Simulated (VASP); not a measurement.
Write the native input for VASP 6.6.1 that does the following.

```
Task                   : single point
Functional             : PBEsol
Potentials or basis    : VASP PAW PBE potentials, release 64 (Zr_sv, O)
Cutoff                 : 520 eV
k mesh                 : 9 × 9 × 8
Occupations            : gaussian, width 0.15 eV
Spin                   : no spin polarisation
Dipole correction      : no
Further INCAR settings : ALGO = Normal; EDIFF = 1e-07; NBANDS = 52
```

The structure of Zr3O lies in POSCAR:

```
Zr3O
1.0
    5.5250015459      0.0000000000      0.0000000000
   -2.7625007729      4.7847916947      0.0000000000
    0.0000000000      0.0000000000      5.2669839737
Zr O
6 2
Direct
    0.3126109405      0.0000000000      0.0000000000
    0.3126109405      0.3126109405      0.5000000000
    0.0000000000      0.3126109405      0.0000000000
    0.6873890595      0.0000000000      0.5000000000
    0.6873890595      0.6873890595      0.0000000000
    0.0000000000      0.6873890595      0.5000000000
    0.3333333333      0.6666666667      0.2500000000
    0.6666666667      0.3333333333      0.7500000000
```

This cell differs from its parent crystal: atoms shifted along a free coordinate, c/a of the conventional cell at fixed volume 0.9533.

One way to write it, as run:

INCAR

```
SYSTEM = Zr3O
PREC = Accurate
ENCUT = 520
EDIFF = 1E-7
ISMEAR = 0
SIGMA = 0.15
LREAL = .FALSE.
LASPH = .TRUE.
NELM = 60
ALGO = Normal
ISIF = 2
LWAVE = .FALSE.
LCHARG = .FALSE.
GGA = PS
NBANDS = 52
```

KPOINTS

```
regular mesh
0
G
  9 9 8
  0 0 0
```

Potentials or basis: VASP PAW PBE potentials, release 64 (Zr_sv, O).

Launch:

```sh
$ cat potpaw_PBE.64/Zr_sv/POTCAR potpaw_PBE.64/O/POTCAR > POTCAR
$ mpirun -np 1 vasp_std > vasp.out
```

It gave:

```json
{"Pressure": "-1.1 GPa", "Largest force": "2.442 eV/Å", "Band gap on the k mesh": "zero (bands 42 and 43 overlap by 0.46 eV)"}
```

Caveat: the PAW data sets were made with another functional, which shifts forces and pressure a little.

Run time: 14 min on 1 thread of Intel Xeon 8259CL (shared host), peak memory 0.46 GiB.
